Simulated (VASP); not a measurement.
Runs of VASP 6.6.1 on FePt. The structure is that of space group P4/mmm (No. 123), or close to it. The cells are those of the table. 

| task | level | potentials or basis | spin | fixed moment (μB) | cell | k mesh | cutoff (eV) | ions in elastic constants | gap on the mesh (eV) | pressure (GPa) | moment (μB) |
| --- | --- | --- | --- | --- | --- | --- | --- | --- | --- | --- | --- |
| elastic constants | PBEsol | VASP PAW PBE potentials, release 64 (Pt, Fe) | collinear, ferromagnetic start | - | a = 2.724, b = 2.724, c = 3.720 Å, 2 atoms | 7 × 7 × 5 | 600 | relaxed | - | - | 3.26 |
| single point | PBE | VASP PAW PBE potentials, release 64 (Pt_sv_GW, Fe_sv) | collinear, ferromagnetic start | 2.2 | a = 2.724, b = 2.724, c = 3.720 Å, 2 atoms | 8 × 8 × 6 | 690 | - | - | -5.0 | 2.20 |
| relaxation of cell and atoms | RPBE+D4 | VASP PAW PBE potentials, release 64 (Pt, Fe) | collinear, ferromagnetic start | - | relaxed from a = 2.724, b = 2.724, c = 3.720 Å, 2 atoms | 10 × 10 × 7 | 600 | - | none | 0.0 | 3.27 |
| single point | LDA | VASP PAW LDA potentials, release 64 (Pt_sv_GW, Fe_sv) | collinear, ferromagnetic start | - | a = 2.687, b = 2.687, c = 3.670 Å, 2 atoms | 10 × 10 × 7 | 690 | - | none | -4.4 | 3.16 |
| single point | r2SCAN | VASP PAW PBE potentials, release 64 (Pt_sv_GW, Fe_sv) | collinear, ferromagnetic start | - | a = 2.724, b = 2.724, c = 3.720 Å, 2 atoms | 6 × 6 × 4 | 760 | - | none | 2.0 | (a) |
| single point | RPBE+D4 | VASP PAW PBE potentials, release 64 (Pt, Fe) | collinear, ferromagnetic start | - | a = 2.711, b = 2.711, c = 3.707 Å, 2 atoms | 10 × 10 × 7 | 520 | - | none | -0.5 | 3.28 |
| single point | PBE | VASP PAW PBE potentials, release 64 (Pt_sv_GW, Fe_sv) | collinear, ferromagnetic start | 1.5 | a = 2.724, b = 2.724, c = 3.720 Å, 2 atoms | 8 × 8 × 6 | 690 | - | - | -9.0 | 1.50 |
| single point | LDA | VASP PAW LDA potentials, release 64 (Pt_sv_GW, Fe_sv) | non-collinear, typed start, SOC | - | a = 2.724, b = 2.724, c = 3.720 Å, 2 atoms | 7 × 7 × 5 | 690 | - | - | -13.2 | (b) |

Alike in all rows: smearing fermi-dirac 0.05 eV.

Q: Estimate the missing entries.

A: (a) 3.64; (b) 3.10.

Caveats: some runs use coarse meshes; spin-orbit coupling is left out, which moves the levels of the heavy elements (at least some runs); the PAW data sets were made with another functional, which shifts forces and pressure a little (at least some runs); the cell stands under tension (at least some runs); the total moment is fixed, so each spin has its own Fermi level and the state may be an excited one (at least some runs); the dispersion term is far too large for a dense solid, which distorts pressure and volume (at least some runs); the cell is under stress, which shifts elastic constants (at least some runs); the stress differs along the axes, from -11 to -5 GPa (at least some runs).

A k mesh can miss the band edges, and rows without SOC leave out spin-orbit coupling on Pt.

A gap of «none» marks levels without a gap at the run's occupations.

The runs don't all hold the same shells in valence.

Wall times with 2 atoms in the input: RPBE+D4 single point, 38 s; LDA single point, 56 s; RPBE+D4 cell relaxation, 1.7 min; PBE single point (2 runs), 54 s to 3.3 min each; r2SCAN single point, 2.1 min; LDA single point with spin-orbit coupling, 4.5 min; PBEsol elastic-constant run, 14 min. They ran on one MPI rank of various AMD EPYC and Intel Xeon processors. Launch command of the longest: `mpirun -np 1 vasp_std > vasp.out`. This isn't a like-for-like benchmark. The hosts were shared with other jobs, which can slow a run.
